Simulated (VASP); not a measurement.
# ZrS2 in VASP: single point with PBE

Aim: the single point of ZrS2 with PBE.

Program: VASP 6.6.1. These are calculated values, not measurements. Logs are shortened: lines on timing, memory, paths and dates and some standing lists are left out, and cuts for length are marked.

## Step 1: The cell of the first run

The cell holds a slab with vacuum, 3 atoms: a = 3.701 Å, b = 3.701 Å, c = 24.260 Å, α = 90.00°, β = 90.00°, γ = 120.00°.

## Step 2: Single point, PBE, non-collinear spin, zero start, spin-orbit coupling

INCAR reads:

```
PREC     = Accurate       # precision mode
ENCUT    = 400            # plane-wave cutoff, eV
EDIFF    = 1E-6           # SCF threshold, eV
ISMEAR   = 0              # smearing method
SIGMA    = 0.04           # smearing width, eV
LREAL    = False          # projectors in reciprocal space
LASPH    = True           # aspherical terms in the spheres
NELM     = 200            # most SCF steps
ALGO     = Normal         # electronic algorithm
ISIF     = 2              # what is computed and relaxed
LWAVE    = False          # write WAVECAR
LCHARG   = True           # write CHGCAR
LNONCOLLINEAR= True           # non-collinear magnetism
MAGMOM   = 0 0 0 0 0 0 0 0 0 # initial moments
LORBIT   = 11             # projections on sites
LSORBIT  = True           # spin-orbit coupling
GGA_COMPAT= False        
LORBMOM  = True         
LMAXMIX  = 4              # l up to which the mixer works
LDIPOL   = True         
IDIPOL   = 3            
DIPOL    = 0.5 0.5 0.372
GGA      = PE             # functional
LVHAR    = True         
LVACPOTAV= True         
NBANDS   = 37             # bands
NELMDL   = -8
```

KPOINTS reads:

```
regular mesh
0
Gamma
  12 12 1
```

POSCAR reads:

```
ZrS2
1.0
    3.7014911118      0.0000000000      0.0000000000
   -1.8507455559      3.2055853347      0.0000000000
    0.0000000000      0.0000000000     24.2600000000
S Zr
2 1
Direct
    0.3333333333      0.6666666667      0.3133685953
    0.6666666667      0.3333333333      0.4313558341
    0.0000000000      0.0000000000      0.3724328074
```

Potentials or basis: VASP PAW PBE potentials, release 64 (S, Zr_sv).

Command:

```bash
$ cat potpaw_PBE.64/S/POTCAR potpaw_PBE.64/Zr_sv/POTCAR > POTCAR
$ mpirun -np 1 vasp_ncl > vasp.out
```

OUTCAR:

```text
PREC = Accurate
   ENCUT = 400
   EDIFF = 1E-6
   ISMEAR = 0
   LREAL = False
   LASPH = True
   NELM = 200
   ISIF = 2
   LNONCOLLINEAR = True
   LORBIT = 11
   LSORBIT = True
   GGA = PE
   NELMDL = -8

 ion  position               nearest neighbor table
   1  0.333  0.667  0.313-   3 2.57   3 2.57   3 2.57
   2  0.667  0.333  0.431-   3 2.57   3 2.57   3 2.57
   3  0.000  0.000  0.372-   2 2.57   2 2.57   2 2.57   1 2.57   1 2.57   1 2.57

  LATTYP: Found a hexagonal cell.
 ALAT       =     3.7014911118
 C/A-ratio  =     6.5541154273

  Lattice vectors:

 A1 = (   3.7014911118,   0.0000000000,   0.0000000000)
 A2 = (  -1.8507455559,   3.2055853347,   0.0000000000)
 A3 = (   0.0000000000,   0.0000000000,  24.2600000000)

Analysis of symmetry for initial positions (statically):
=====================================================================
 Subroutine PRICEL returns:
 Original cell was already a primitive cell.

 Routine SETGRP: Setting up the symmetry group for a
 hexagonal supercell.

 Subroutine GETGRP returns: Found  6 space group operations
 (whereof  6 operations were pure point group operations)
 out of a pool of 24 trial point group operations.

The static configuration has the point symmetry C_3v.

Analysis of symmetry for dynamics (positions and initial velocities):
=====================================================================
 Subroutine PRICEL returns:
 Original cell was already a primitive cell.

 Routine SETGRP: Setting up the symmetry group for a
 hexagonal supercell.

 Subroutine GETGRP returns: Found  6 space group operations
 (whereof  6 operations were pure point group operations)
 out of a pool of 24 trial point group operations.

The dynamic configuration has the point symmetry C_3v.

Analysis of structural, dynamic, and magnetic symmetry:
=====================================================================
 Subroutine PRICEL returns:
 Original cell was already a primitive cell.

 Routine SETGRP: Setting up the symmetry group for a
 hexagonal supercell.

 Subroutine GETGRP returns: Found  6 space group operations
 (whereof  6 operations were pure point group operations)
 out of a pool of 24 trial point group operations.

The overall configuration has the point symmetry C_3v.

 Subroutine INISYM returns: Found  6 space group operations
 (whereof  6 operations are pure point group operations),
 and found     1 'primitive' translations

----------------------------------------------------------------------------------------

                                     Primitive cell

  volume of cell :     287.8557

  direct lattice vectors                    reciprocal lattice vectors
     3.701491112  0.000000000  0.000000000     0.270161394  0.155977754  0.000000000
    -1.850745556  3.205585335  0.000000000     0.000000000  0.311955508  0.000000000
     0.000000000  0.000000000 24.260000000     0.000000000  0.000000000  0.041220115

  length of vectors
     3.701491112  3.701491112 24.260000000     0.311955508  0.311955508  0.041220115

  position of ions in fractional coordinates (direct lattice)
     0.333333333  0.666666667  0.313368595
     0.666666667  0.333333333  0.431355834
     0.000000000  0.000000000  0.372432807

  ion indices of the primitive-cell ions
   primitive index   ion index
                 1           1
                 2           2
                 3           3

----------------------------------------------------------------------------------------

 KPOINTS: regular mesh

Automatic generation of k-mesh.
 Grid dimensions read from file:
 generate k-points for:   12   12    1

 Generating k-lattice:

  Cartesian coordinates                     Fractional coordinates (reciprocal lattice)
     0.022513450  0.012998146  0.000000000     0.083333333  0.000000000  0.000000000
     0.000000000  0.025996292  0.000000000     0.000000000  0.083333333  0.000000000
     0.000000000  0.000000000  0.041220115     0.000000000  0.000000000  1.000000000

  Length of vectors
     0.025996292  0.025996292  0.041220115

  Shift w.r.t. Gamma in fractional coordinates (k-lattice)
     0.000000000  0.000000000  0.000000000

 Subroutine IBZKPT returns following result:
 ===========================================

 Found     31 irreducible k-points:

 Following reciprocal coordinates:
            Coordinates               Weight
[... 60 lines left out ...]
   IALGO  =     38    algorithm
   IMIX   =      4    mixing-type and parameters
     AMIX     =   0.40;   BMIX     =  1.00
     AMIX_MAG =   1.60;   BMIX_MAG =  1.00
  volume/ion in A,a.u.               =      95.95       647.52
  Fermi-wavevector in a.u.,A,eV,Ry     =   0.715188  1.351510  6.959299  0.511494
  Thomas-Fermi vector in A             =   1.803284
   LORBIT       =     11    0 simple, 1 ext, 2 COOP (PROOUT), +10 PAW based schemes
   GGA     = PE    functional components
   LHFCALC =     F    Hartree Fock is set to
   AEXX    =    0.0000 exact exchange contribution
   IVDW    =     0    specifies the selected vdW correction
   LEPSILON=     F    determine dielectric tensor
   LRPA    =     F    only Hartree local field effects (RPA)
 Gauss-broadening in eV      SIGMA  =   0.04
  energy-cutoff  :      400.00
  volume of cell :      287.86
 maximum number of plane-waves:     10608
   NGX = 13   NGY = 13   NGZ = 79

 number of electron      24.0000001 magnetization       0.0000000     -0.0000000      0.0000000

 number of electron      24.0000001 magnetization       0.0000000      0.0000000      0.0000000

 dipolmoment           0.000000      0.000000     -0.000710 electrons x Angstroem

 Free energy of the ion-electron system (eV)
  ---------------------------------------------------
  ext. energy  EPLUGINS =         0.00000000
  ---------------------------------------------------
  free energy    TOTEN  =       -21.50184428 eV

  energy without entropy =      -21.50184428  energy(sigma->0) =      -21.50184428

 E-fermi :  -3.5920     XC(G=0):  -2.6881

 val. band max:       -3.8503975750   @ k =   0.0000   0.0000   0.0000
 cond. band min:      -2.6192483596   @ k =   0.5000   0.0000   0.0000
 fundamental gap:      1.2311492155
 Fermi energy:        -3.5920091948

 k-point     1 :       0.0000    0.0000    0.0000
  band No.  band energies     occupation
      1     -52.7660      1.00000
      2     -52.7660      1.00000
      3     -31.8878      1.00000
      4     -31.8878      1.00000
      5     -30.2099      1.00000
      6     -30.2099      1.00000
[... 925 lines left out ...]
     35       3.7318      0.00000
     36       3.7324      0.00000

 [... further k-points ...]

 [bands above 36 left out]

------------------------ aborting loop because EDIFF is reached ----------------------------------------

  FORCE on cell =-STRESS in cart. coord.  units (eV):
  Direction    XX          YY          ZZ          XY          YZ          ZX
  --------------------------------------------------------------------------------------
  -------------------------------------------------------------------------------------
  Total       -0.1459906     -0.1459906      0.2708939     -0.0000000      0.0000000      0.0000000
  in kB       -0.8125698     -0.8125698      1.5077693     -0.0000000      0.0000000      0.0000000
  external PRESSURE =      -0.0391235 kB  Pullay stress =       0.0000000 kB

 VOLUME and BASIS-vectors are now :
 -----------------------------------------------------------------------------
  energy-cutoff  :      400.00
  volume of cell :      287.86
      direct lattice vectors                 reciprocal lattice vectors
     3.701491112  0.000000000  0.000000000     0.270161394  0.155977754  0.000000000
    -1.850745556  3.205585335  0.000000000     0.000000000  0.311955508  0.000000000
     0.000000000  0.000000000 24.260000000     0.000000000  0.000000000  0.041220115

 POSITION                                       TOTAL-FORCE (eV/Angst)
 -----------------------------------------------------------------------------------
     -0.00000      2.13706      7.60232         0.000000     -0.000000     -0.097415
      1.85075      1.06853     10.46469        -0.000000     -0.000000      0.123387
      0.00000      0.00000      9.03522         0.000000      0.000000     -0.025972
 -----------------------------------------------------------------------------------
    total drift:                                0.000000     -0.000000     -0.000182

  FREE ENERGIE OF THE ION-ELECTRON SYSTEM (eV)
  ---------------------------------------------------
  free  energy   TOTEN  =       -21.5018442834 eV

  energy  without entropy=      -21.5018442834  energy(sigma->0) =      -21.50184428

 vacuum level on the upper side and lower side of the slab         2.589         2.600

 orbital moment (x)

 # of ion     p       d       tot
 ----------------------------------------
  1         0.000   0.000   0.000
  2         0.000   0.000   0.000
  3         0.000  -0.000  -0.000
 ----------------------------------------
            0.000  -0.000  -0.000

 orbital moment (y)

 # of ion     p       d       tot
 ----------------------------------------
  1        -0.000   0.000  -0.000
  2        -0.000   0.000  -0.000
  3         0.000   0.000   0.000
 ----------------------------------------
           -0.000   0.000  -0.000

 orbital moment (z)

 # of ion     p       d       tot
 ----------------------------------------
  1         0.000   0.000   0.000
  2         0.000   0.000   0.000
  3         0.000   0.000   0.000
 ----------------------------------------
            0.000   0.000   0.000

 Spin-Orbit-Coupling matrix elements

 Ion:    1  E_soc:     -0.0021406
 l=   1
     0.0000000    -0.0003595    -0.0003514
    -0.0003595     0.0000000    -0.0003595
    -0.0003514    -0.0003595     0.0000000
 l=   2
     0.0000000     0.0000000     0.0000000     0.0000000     0.0000000
     0.0000000     0.0000000     0.0000000     0.0000000     0.0000000
     0.0000000     0.0000000     0.0000000     0.0000000     0.0000000
     0.0000000     0.0000000     0.0000000     0.0000000     0.0000000
     0.0000000     0.0000000     0.0000000     0.0000000     0.0000000
 l=   3
     0.0000000     0.0000000     0.0000000     0.0000000     0.0000000     0.0000000     0.0000000
     0.0000000     0.0000000     0.0000000     0.0000000     0.0000000     0.0000000     0.0000000
     0.0000000     0.0000000     0.0000000     0.0000000     0.0000000     0.0000000     0.0000000
     0.0000000     0.0000000     0.0000000     0.0000000     0.0000000     0.0000000     0.0000000
[... 29 lines left out ...]
 l=   2
     0.0000000    -0.0001340     0.0000000    -0.0001340    -0.0004188
    -0.0001340     0.0000000    -0.0003064    -0.0001711    -0.0001340
     0.0000000    -0.0003064     0.0000000    -0.0003064     0.0000000
    -0.0001340    -0.0001711    -0.0003064     0.0000000    -0.0001340
    -0.0004188    -0.0001340     0.0000000    -0.0001340     0.0000000
 l=   3
     0.0000000     0.0000000     0.0000000     0.0000000     0.0000000     0.0000000     0.0000000
     0.0000000     0.0000000     0.0000000     0.0000000     0.0000000     0.0000000     0.0000000
     0.0000000     0.0000000     0.0000000     0.0000000     0.0000000     0.0000000     0.0000000
     0.0000000     0.0000000     0.0000000     0.0000000     0.0000000     0.0000000     0.0000000
     0.0000000     0.0000000     0.0000000     0.0000000     0.0000000     0.0000000     0.0000000
     0.0000000     0.0000000     0.0000000     0.0000000     0.0000000     0.0000000     0.0000000
     0.0000000     0.0000000     0.0000000     0.0000000     0.0000000     0.0000000     0.0000000

 total charge

# of ion       s       p       d       tot
------------------------------------------
    1        1.343   2.414   0.000   3.757
    2        1.343   2.415   0.000   3.758
    3        2.171   6.021   1.420   9.613
--------------------------------------------------
tot          4.857  10.850   1.420  17.127

 magnetization (x)

# of ion       s       p       d       tot
------------------------------------------
    1        0.000   0.000   0.000   0.000
    2        0.000  -0.000   0.000  -0.000
    3       -0.000   0.000   0.000   0.000
--------------------------------------------------
tot         -0.000  -0.000   0.000  -0.000

 magnetization (y)

# of ion       s       p       d       tot
------------------------------------------
    1        0.000   0.000   0.000   0.000
    2        0.000  -0.000   0.000  -0.000
    3        0.000   0.000   0.000   0.000
--------------------------------------------------
tot          0.000  -0.000   0.000  -0.000

 magnetization (z)

# of ion       s       p       d       tot
------------------------------------------
    1       -0.000   0.000   0.000  -0.000
    2        0.000   0.000   0.000   0.000
    3        0.000   0.000   0.000   0.000
--------------------------------------------------
tot         -0.000   0.000   0.000  -0.000
```

Wall time 21 min (1 thread of Intel Xeon 8259CL, shared host); peak memory 0.89 GiB.

What came out:

| Quantity | Value |
| --- | --- |
| Free energy | -21.5018 eV |
| Largest force | 0.123 eV/Å |
| Net moment | 0.00 μB per cell |
| Valence electrons inside the program's atomic spheres | S 3.76; Zr 9.61 |

Forces on the atoms (eV/Å):
```
S    0.000  0.000 -0.097
S    0.000  0.000  0.123
Zr   0.000  0.000 -0.026
```

Moments on the atoms (μB; x, y, z):
```
S   0.00 0.00 0.00
S   0.00 0.00 0.00
Zr  0.00 0.00 0.00
```
